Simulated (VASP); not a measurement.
Cu3Pt, 4 atoms in the cell. Symmetry: Pm-3m, No. 221, cubic system. Conventional cell: a = 3.629 Å, b = 3.629 Å, c = 3.629 Å, α = 90.00°, β = 90.00°, γ = 90.00°. Within 3.4 Å of Cu (site symmetry 4/mmm) lie 8 Cu at 2.57 Å and 4 Pt at 2.57 Å. Pt (site symmetry m-3m) has 12 Cu at 2.57 Å within 3.4 Å. 

* Program: VASP 6.6.1
* Task: single point
* Functional: LDA
* Potentials or basis: VASP PAW LDA potentials, release 64 (Cu, Pt)
* Cutoff: 600 eV
* k mesh: 12 × 12 × 12
* Occupations: gaussian, width 0.1 eV
* Spin: no spin polarisation
* Dipole correction: no
* Further INCAR settings: ALGO = Normal; EDIFF = 1e-06; NBANDS = 30

Potentials or basis: VASP PAW LDA potentials, release 64 (Cu, Pt).

Run with:

```console
$ cat potpaw_LDA.64/Cu/POTCAR potpaw_LDA.64/Pt/POTCAR > POTCAR
$ mpirun -np 1 vasp_std > vasp.out
```

Hardware: 1 thread of Intel Xeon 8259CL, on a shared host.

Question: Estimate the wall time of this run.

Answer: Wall time 4 min on 1 thread of Intel Xeon 8259CL, on a shared host, peak memory 0.25 GiB. Counts: scf iterations 13, k points 84.
